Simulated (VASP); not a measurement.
Here is a VASP 6.6.1 calculation.

File INCAR:

```
  PREC = Accurate
  ENCUT = 520
  EDIFF = 1E-7
  ISMEAR = -1
  SIGMA = 0.1
  LREAL = False
  LASPH = True
  NELM = 100
  ALGO = Normal
  ISIF = 2
  LWAVE = False
  LCHARG = True
  GGA = RE
  LELF = True
  LVHAR = True
  NBANDS = 10
```

Contents of KPOINTS:

```
regular mesh
0
Gamma
  13 13 13
```

File POSCAR:

```
Rb
1.0
   -2.8383890064      2.8383890064      2.8383890064
    2.8383890064     -2.8383890064      2.8383890064
    2.8383890064      2.8383890064     -2.8383890064
Rb
1
Direct
    0.0000000000      0.0000000000      0.0000000000
```

Potentials or basis: VASP PAW PBE potentials, release 64 (Rb_sv).

Run with:

```console
$ cat potpaw_PBE.64/Rb_sv/POTCAR > POTCAR
$ mpirun -np 1 vasp_std > vasp.out
```

**Question.** Estimate the pressure.

**Answer.** 0.2 GPa.

**Question.** Estimate the band gap on the k mesh.

**Answer.** Zero (an odd number of electrons rules out a gap without spin polarisation).

Caveat: the PAW data sets were made with another functional, which shifts forces and pressure a little.

Time and hardware: the revPBE single point behind this needed 40 s of wall time on one MPI rank of Intel Xeon 8481C. The host was shared, so the time is rough.
